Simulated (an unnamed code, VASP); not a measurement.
# Be: VASP beside the unnamed code

File INCAR:

```
SYSTEM = Be
PREC     = Accurate       ! precision mode
ENCUT    = 600            ! plane-wave cutoff, eV
EDIFF    = 1E-6           ! SCF threshold, eV
ISMEAR   = 0              ! smearing method
SIGMA    = 0.1            ! smearing width, eV
LREAL    = .False.        ! projectors in reciprocal space
LASPH    = .True.         ! aspherical terms in the spheres
NELM     = 120            ! most SCF steps
ALGO     = Normal         ! electronic algorithm
ISIF     = 2              ! what is computed and relaxed
LWAVE    = .False.        ! write WAVECAR
LCHARG   = .False.        ! write CHGCAR
GGA      = PS             ! functional
NBANDS   = 7              ! bands
GGA_COMPAT= .False.
```

File KPOINTS:

```
regular mesh
0
Gamma
  8 8 8
  0 0 0
```

File POSCAR:

```
Be
1.0
    0.0000000000      2.0901949880      2.0901949880
    2.0901949880      0.0000000000      2.0901949880
    2.0901949880      2.0901949880      0.0000000000
Be
1
Direct
    0.0000000000      0.0000000000      0.0000000000
```

Input for the unnamed code:

```yaml
crystal:
  lattice:
    - [0.0, 2.090194988, 2.090194988]
    - [2.090194988, 0.0, 2.090194988]
    - [2.090194988, 2.090194988, 0.0]
  atoms:
    - { symbol: Be, position: [0.0, 0.0, 0.0] }
basis:
  ecutwfc: 420
kpoints:
  mp_grid: { grid: [8, 8, 8] }
hamiltonian:
  xc: pbesol
scf:
  occupations: { method: gaussian, width: 0.1 }
output:
  forces: true
  stress: true
  eigenvalues: true
```

Alike in both runs: task single point; functional PBEsol; k mesh 8 × 8 × 8; occupations gaussian, width 0.1 eV; no spin polarisation.

|  | VASP | unnamed code |
| --- | --- | --- |
| version | VASP 6.6.1 | unnamed code |
| potentials or method | VASP PAW PBE potentials, release 64 (Be) | scalar-relativistic, plane waves, PAW |
| plane-wave cutoff (eV) | 600 | 420 |
| valence electrons in the cell | 2 | 2 |

|  | VASP | unnamed code | unnamed code less VASP |
| --- | --- | --- | --- |
| gap on the k mesh at the Fermi level (eV) | none | none | - |
| pressure (GPa) | -23.5 | -23.5 | -0.02 |

VASP's potentials were made for PBE, not for PBEsol. A gap of «none» marks a metal or a gap that the smearing closes. The functional is the same, so the differences come from potentials, cutoffs and numerics.

Run times:

|  | VASP | unnamed code |
| --- | --- | --- |
| wall time | not given | 1 s |
| run on | 1 core | 1 thread |
| processor | Intel Xeon Platinum 8259CL (Skylake/Cascade Lake) | not recorded |
| launch command | `mpirun -np 1 vasp_std > vasp.out` | `dft run input.yaml --threads 1 --pin off --max-ram 1331MiB --backend cpu --events-out ev --progress --plain --runs-dir out` |

Each run was timed once on a host shared with other jobs, which can slow it. A time includes anything else that the run computed. The unnamed code was a development build.
